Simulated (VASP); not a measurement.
# AgHg7F16 (a cell with a defect) in VASP: electric field gradients with PBE

Aim: the electric field gradients of AgHg7F16 (a cell with a defect) with PBE.

Program: VASP 6.6.1. These are calculated values, not measurements. Logs are shortened: lines on timing, memory, paths and dates and some standing lists are left out, and cuts for length are marked.

### Step 1. The cell of the first run

The cell holds a defect, 24 atoms: a = 7.858 Å, b = 7.858 Å, c = 7.858 Å, α = 60.00°, β = 60.00°, γ = 60.00°.

### Step 2. Electric field gradients, PBE

Input file INCAR:

```
SYSTEM = AgHg7F16
  PREC = Accurate
  ENCUT = 520
  EDIFF = 1E-8
  ISMEAR = -1
  SIGMA = 0.01
  LREAL = .False.
  LASPH = .True.
  NELM = 120
  ALGO = Normal
  ISIF = 2
  LWAVE = .False.
  LCHARG = .False.
  GGA = PE
  LEFG = .True.
  NELECT = 209.0
  NBANDS = 122
  GGA_COMPAT = .False.
```

Input file KPOINTS:

```
regular mesh
0
Gamma
  3 3 3
  0 0 0
```

Input file POSCAR:

```
AgHg7F16
1.0
    0.0000000000      5.5563618440      5.5563618440
    5.5563618440      0.0000000000      5.5563618440
    5.5563618440      5.5563618440      0.0000000000
Ag Hg F
1 7 16
Direct
    0.0000000000      0.0000000000      0.0000000000
    0.0000000000      0.0000000000      0.5000000000
    0.0000000000      0.5000000000      0.0000000000
    0.0000000000      0.5000000000      0.5000000000
    0.5000000000      0.0000000000      0.0000000000
    0.5000000000      0.0000000000      0.5000000000
    0.5000000000      0.5000000000      0.0000000000
    0.5000000000      0.5000000000      0.5000000000
    0.3750000000      0.3750000000      0.3750000000
    0.3750000000      0.3750000000      0.8750000000
    0.3750000000      0.8750000000      0.3750000000
    0.3750000000      0.8750000000      0.8750000000
    0.8750000000      0.3750000000      0.3750000000
    0.8750000000      0.3750000000      0.8750000000
    0.8750000000      0.8750000000      0.3750000000
    0.8750000000      0.8750000000      0.8750000000
    0.1250000000      0.1250000000      0.1250000000
    0.1250000000      0.1250000000      0.6250000000
    0.1250000000      0.6250000000      0.1250000000
    0.1250000000      0.6250000000      0.6250000000
    0.6250000000      0.1250000000      0.1250000000
    0.6250000000      0.1250000000      0.6250000000
    0.6250000000      0.6250000000      0.1250000000
    0.6250000000      0.6250000000      0.6250000000
```

Potentials or basis: VASP PAW PBE potentials, release 64 (Ag, Hg, F).

The run is started by

```
$ cat potpaw_PBE.64/Ag/POTCAR potpaw_PBE.64/Hg/POTCAR potpaw_PBE.64/F/POTCAR > POTCAR
$ mpirun -np 1 vasp_std > vasp.out
```

OUTCAR:

```text
SYSTEM = AgHg7F16
   PREC = Accurate
   ENCUT = 520
   EDIFF = 1E-8
   ISMEAR = -1
   LREAL = .False.
   LASPH = .True.
   NELM = 120
   ISIF = 2
   GGA = PE
   NELECT = 209.0

 ion  position               nearest neighbor table
   1  0.000  0.000  0.000-  12 2.41  14 2.41  15 2.41  18 2.41  19 2.41  21 2.41  17 2.41  16 2.41

   2  0.000  0.000  0.500-  11 2.41  13 2.41  16 2.41  17 2.41  20 2.41  22 2.41  15 2.41  18 2.41

   3  0.000  0.500  0.000-  10 2.41  13 2.41  16 2.41  17 2.41  20 2.41  23 2.41  14 2.41  19 2.41
[... 13 lines left out ...]
  11  0.375  0.875  0.375-   2 2.41   5 2.41   8 2.41   6 2.41
  12  0.375  0.875  0.875-   1 2.41   6 2.41   7 2.41   5 2.41
  13  0.875  0.375  0.375-   2 2.41   3 2.41   8 2.41   4 2.41
  14  0.875  0.375  0.875-   1 2.41   4 2.41   7 2.41   3 2.41
[... 8 lines left out ...]
  23  0.625  0.625  0.125-   3 2.41   5 2.41   8 2.41   7 2.41
  24  0.625  0.625  0.625-   4 2.41   6 2.41   7 2.41   8 2.41

  LATTYP: Found a face centered cubic cell.
 ALAT       =    11.1127236880

  Lattice vectors:

 A1 = (   0.0000000000,   5.5563618440,   5.5563618440)
 A2 = (   5.5563618440,   0.0000000000,   5.5563618440)
 A3 = (   5.5563618440,   5.5563618440,   0.0000000000)

Analysis of symmetry for initial positions (statically):
=====================================================================
 Subroutine PRICEL returns:
 Original cell was already a primitive cell.

 Routine SETGRP: Setting up the symmetry group for a
 face centered cubic supercell.

 Subroutine GETGRP returns: Found 48 space group operations
 (whereof 48 operations were pure point group operations)
 out of a pool of 48 trial point group operations.

The static configuration has the point symmetry O_h .

Analysis of symmetry for dynamics (positions and initial velocities):
=====================================================================
 Subroutine PRICEL returns:
 Original cell was already a primitive cell.

 Routine SETGRP: Setting up the symmetry group for a
 face centered cubic supercell.

 Subroutine GETGRP returns: Found 48 space group operations
 (whereof 48 operations were pure point group operations)
 out of a pool of 48 trial point group operations.

The dynamic configuration has the point symmetry O_h .

 Subroutine INISYM returns: Found 48 space group operations
 (whereof 48 operations are pure point group operations),
 and found     1 'primitive' translations

----------------------------------------------------------------------------------------

                                     Primitive cell

  volume of cell :     343.0849

  direct lattice vectors                    reciprocal lattice vectors
     0.000000000  5.556361844  5.556361844    -0.089986940  0.089986940  0.089986940
     5.556361844  0.000000000  5.556361844     0.089986940 -0.089986940  0.089986940
     5.556361844  5.556361844  0.000000000     0.089986940  0.089986940 -0.089986940

  length of vectors
     7.857882277  7.857882277  7.857882277     0.155861952  0.155861952  0.155861952

  position of ions in fractional coordinates (direct lattice)
     0.000000000  0.000000000  0.000000000
     0.000000000  0.000000000  0.500000000
     0.000000000  0.500000000  0.000000000
     0.000000000  0.500000000  0.500000000
     0.500000000  0.000000000  0.000000000
     0.500000000  0.000000000  0.500000000
[... 16 lines left out ...]
     0.625000000  0.625000000  0.125000000
     0.625000000  0.625000000  0.625000000

  ion indices of the primitive-cell ions
   primitive index   ion index
                 1           1
                 2           2
                 3           3
                 4           4
                 5           5
                 6           6
[... 16 lines left out ...]
                23          23
                24          24

----------------------------------------------------------------------------------------

 KPOINTS: regular mesh

Automatic generation of k-mesh.
 Grid dimensions read from file:
 generate k-points for:    3    3    3

 Generating k-lattice:

  Cartesian coordinates                     Fractional coordinates (reciprocal lattice)
    -0.029995647  0.029995647  0.029995647     0.333333333  0.000000000  0.000000000
     0.029995647 -0.029995647  0.029995647     0.000000000  0.333333333  0.000000000
     0.029995647  0.029995647 -0.029995647     0.000000000  0.000000000  0.333333333

  Length of vectors
[... 23 lines left out ...]
   NGXF,Y,Z  is equivalent  to a cutoff of  25.39, 25.39, 25.39 a.u.
 SYSTEM =  AgHg7F16
   PREC   = accura    normal or accurate (medium, high low for compatibility)
   ISTART =      0    job   : 0-new  1-cont  2-samecut
   ICHARG =      2    charge: 1-file 2-atom 10-const
   ISPIN  =      1    spin polarized calculation?
   LNONCOLLINEAR =      F non collinear calculations
   LSORBIT =      F    spin-orbit coupling
   LASPH  =      T    aspherical Exc in radial PAW
   ENCUT  =  520.0 eV  38.22 Ry    6.18 a.u.  14.61 14.61 14.61*2*pi/ulx,y,z
   NELM   =    120;   NELMIN=  2; NELMDL= -5     # of ELM steps
   EDIFF  = 0.1E-07   stopping-criterion for ELM
   LREAL  =      F    real-space projection
   EDIFFG = 0.1E-06   stopping-criterion for IOM
   NSW    =      0    number of steps for IOM
   IBRION =     -1    ionic relax: 0-MD 1-quasi-New 2-CG
   NFREE  =      0    steps in history (QN), initial steepest desc. (CG)
   ISIF   =      2    stress and relaxation
   ISYM   =      2    0-nonsym 1-usesym 2-fastsym
   POTIM  = 0.5000    time-step for ionic-motion
   TEBEG  =    0.0;   TEEND  =   0.0 temperature during run
   PSTRESS=    0.0 pullay stress
   NELECT =     209.0000    total number of electrons
   NUPDOWN=      -1.0000    fix difference up-down
   EMIN   =  10.00;   EMAX   =-10.00  energy-range for DOS
   EFERMI =   0.00;   METHOD = LEGACY
   ISMEAR =    -1;   SIGMA  =   0.01  broadening in eV -4-tet -1-fermi 0-gaus
   EFERMI_NEDOS =   21; number of points for ismear=-14 and -15
   IALGO  =     38    algorithm
   IMIX   =      4    mixing-type and parameters
     AMIX     =   0.40;   BMIX     =  1.00
     AMIX_MAG =   1.60;   BMIX_MAG =  1.00
  volume/ion in A,a.u.               =      14.30        96.47
  Fermi-wavevector in a.u.,A,eV,Ry     =   1.387788  2.622539 26.204209  1.925955
  Thomas-Fermi vector in A             =   2.511976
   LORBIT       =      0    0 simple, 1 ext, 2 COOP (PROOUT), +10 PAW based schemes
   GGA     = PE    functional components
   LHFCALC =     F    Hartree Fock is set to
   AEXX    =    0.0000 exact exchange contribution
   IVDW    =     0    specifies the selected vdW correction
   LEPSILON=     F    determine dielectric tensor
   LRPA    =     F    only Hartree local field effects (RPA)
 non-spin polarized calculation
  energy-cutoff  :      520.00
  volume of cell :      343.08
 maximum number of plane-waves:      9257
 NGX is ok and might be reduce to    60
   NGX = 29   NGY = 29   NGZ = 29

 number of electron     209.0000047 magnetization

 Free energy of the ion-electron system (eV)
  ---------------------------------------------------
  ext. energy  EPLUGINS =         0.00000000
  ---------------------------------------------------
  free energy    TOTEN  =       -63.20321516 eV

  energy without entropy =      -63.20071571  energy(sigma->0) =      -63.20196543

 E-fermi :   1.4089     XC(G=0): -10.2509

 val. band max:        1.3978765707   @ k =   0.3333   0.3333   0.0000
 cond. band min:       2.2081034933   @ k =  -0.3333   0.3333   0.0000
 fundamental gap:      0.8102269226
 Fermi energy:         1.4088628530

 k-point     1 :       0.0000    0.0000    0.0000
  band No.  band energies     occupation
      1     -21.9651      2.00000
      2     -21.6437      2.00000
      3     -21.6437      2.00000
      4     -21.6437      2.00000
      5     -21.5854      2.00000
      6     -21.5854      2.00000
[... 465 lines left out ...]
    115       8.2848      0.00000
    116       8.4692      0.00000
 [bands above 116 left out]

------------------------ aborting loop because EDIFF is reached ----------------------------------------

  FORCE on cell =-STRESS in cart. coord.  units (eV):
  Direction    XX          YY          ZZ          XY          YZ          ZX
  --------------------------------------------------------------------------------------
  -------------------------------------------------------------------------------------
  Total       30.1048888     30.1048888     30.1048888     -0.0000000      0.0000000     -0.0000000
  in kB      140.5872878    140.5872878    140.5872878     -0.0000000      0.0000000     -0.0000000
  external PRESSURE =     140.5872878 kB  Pullay stress =       0.0000000 kB

 VOLUME and BASIS-vectors are now :
 -----------------------------------------------------------------------------
  energy-cutoff  :      520.00
  volume of cell :      343.08
      direct lattice vectors                 reciprocal lattice vectors
     0.000000000  5.556361844  5.556361844    -0.089986940  0.089986940  0.089986940
     5.556361844  0.000000000  5.556361844     0.089986940 -0.089986940  0.089986940
     5.556361844  5.556361844  0.000000000     0.089986940  0.089986940 -0.089986940

 POSITION                                       TOTAL-FORCE (eV/Angst)
 -----------------------------------------------------------------------------------
      0.00000      0.00000      0.00000        -0.000000     -0.000000      0.000000
      2.77818      2.77818      0.00000        -0.000000     -0.000000     -0.000000
      2.77818      0.00000      2.77818        -0.000000     -0.000000      0.000000
      5.55636      2.77818      2.77818        -0.000000     -0.000000     -0.000000
      0.00000      2.77818      2.77818        -0.000000     -0.000000      0.000000
      2.77818      5.55636      2.77818        -0.000000     -0.000000      0.000000
[... 16 lines left out ...]
      4.16727      4.16727      6.94545         0.059314      0.059314     -0.059314
      6.94545      6.94545      6.94545        -0.059314     -0.059314     -0.059314
 -----------------------------------------------------------------------------------
    total drift:                                0.000000      0.000000      0.000000

  FREE ENERGIE OF THE ION-ELECTRON SYSTEM (eV)
  ---------------------------------------------------
  free  energy   TOTEN  =       -63.2032151578 eV

  energy  without entropy=      -63.2007157066  energy(sigma->0) =      -63.20196543

 Electric field gradients (V/A^2)
---------------------------------------------------------------------
 ion       V_xx      V_yy      V_zz      V_xy      V_xz      V_yz
---------------------------------------------------------------------
   1      -0.000    -0.000    -0.000    -0.001    -0.001    -0.001
   2       2.947     2.947    -5.895   -11.883     0.001     0.001
   3       2.947    -5.895     2.947     0.001   -11.883     0.001
   4      -5.895     2.947     2.947     0.001     0.001    11.885
   5      -5.895     2.947     2.947     0.001     0.001   -11.883
   6       2.947    -5.895     2.947     0.001    11.885     0.001
[... 16 lines left out ...]
  23      -0.000    -0.000     0.000     1.276    -1.273    -1.273
  24       0.000     0.000    -0.000     1.276     1.276     1.276
---------------------------------------------------------------------

 Electric field gradients after diagonalization (V/A^2)
 (convention: |V_zz| > |V_xx| > |V_yy|)
----------------------------------------------------------------------
 ion       V_xx      V_yy      V_zz     asymmetry (V_yy - V_xx)/ V_zz
----------------------------------------------------------------------
   1       0.001     0.001    -0.001       0.000
   2      -8.936    -5.895    14.831       0.205
   3      -8.936    -5.895    14.831       0.205
   4      -8.938    -5.895    14.833       0.205
   5      -8.936    -5.895    14.831       0.205
   6      -8.938    -5.895    14.833       0.205
[... 16 lines left out ...]
  23      -1.276    -1.272     2.548       0.002
  24      -1.276    -1.276     2.553       0.000
----------------------------------------------------------------------

           NMR quadrupolar parameters

 Cq : quadrupolar parameter    Cq=e*Q*V_zz/h
 eta: asymmetry parameters     (V_yy - V_xx)/ V_zz
 Q  : nuclear electric quadrupole moment in mb (millibarn)
----------------------------------------------------------------------
 ion       Cq(MHz)       eta       Q (mb)
----------------------------------------------------------------------
   1      -0.000       0.000       1.000
   2       0.036       0.205       1.000
   3       0.036       0.205       1.000
   4       0.036       0.205       1.000
   5       0.036       0.205       1.000
   6       0.036       0.205       1.000
[... 16 lines left out ...]
  23       0.006       0.002       1.000
  24       0.006       0.000       1.000
----------------------------------------------------------------------
```

Wall time 7.4 min (1 thread of Intel Xeon 8481C, shared host); peak memory 0.57 GiB.

What came out:

```yaml
Free_energy: -63.2032 eV
Largest_force: 0.428 eV/Å
Largest_electric_field_gradient_by_atom: Ag +0.0; Hg +14.8, +0.0 (each value once); F +2.6, +2.5, -32.9 (each value once) V/Å²
```

Forces on the atoms (eV/Å):
```
Ag   0.000  0.000  0.000
Hg   0.000  0.000  0.000
Hg   0.000  0.000  0.000
Hg   0.000  0.000  0.000
Hg   0.000  0.000  0.000
Hg   0.000  0.000  0.000
Hg   0.000  0.000  0.000
Hg   0.000  0.000  0.000
F    0.059  0.059  0.059
F   -0.059 -0.059  0.059
F   -0.059  0.059 -0.059
F   -0.247  0.247  0.247
F    0.059 -0.059 -0.059
F    0.247 -0.247  0.247
F    0.247  0.247 -0.247
F   -0.247 -0.247 -0.247
F    0.247  0.247  0.247
F   -0.247 -0.247  0.247
F   -0.247  0.247 -0.247
F   -0.059  0.059  0.059
F    0.247 -0.247 -0.247
F    0.059 -0.059  0.059
F    0.059  0.059 -0.059
F   -0.059 -0.059 -0.059
```

Electric field gradients, principal values (V/Å²):
```tsv
atom	least	middle	greatest (by size)
1 Ag	-0.001	0.001	0.001
2 Hg	-5.895	-8.936	14.831
3 Hg	-5.895	-8.936	14.831
4 Hg	-5.895	-8.938	14.833
5 Hg	-5.895	-8.936	14.831
6 Hg	-5.895	-8.938	14.833
7 Hg	-5.895	-8.938	14.833
8 Hg	-0.001	-0.001	0.002
9 F	-1.276	-1.276	2.553
10 F	-1.272	-1.276	2.548
11 F	-1.272	-1.276	2.548
12 F	16.456	16.460	-32.916
13 F	-1.272	-1.276	2.548
14 F	16.456	16.460	-32.916
15 F	16.456	16.460	-32.916
16 F	16.456	16.456	-32.911
17 F	16.456	16.456	-32.911
18 F	16.456	16.460	-32.916
19 F	16.456	16.460	-32.916
20 F	-1.272	-1.276	2.548
21 F	16.456	16.460	-32.916
22 F	-1.272	-1.276	2.548
23 F	-1.272	-1.276	2.548
24 F	-1.276	-1.276	2.553
```

Caveat: the cell carries a net charge on a neutralising background, which shifts energy and pressure; the cell is charged against a uniform background, so pressure and absolute levels hang on convention; without QUAD_EFG the Cq values of the log hold for a quadrupole moment of 1 mb, not for the nuclei; spin-orbit coupling is left out, which moves the levels of the heavy elements; an odd number of electrons without spin polarisation forces a metal; a magnetic or distorted state may lie lower.
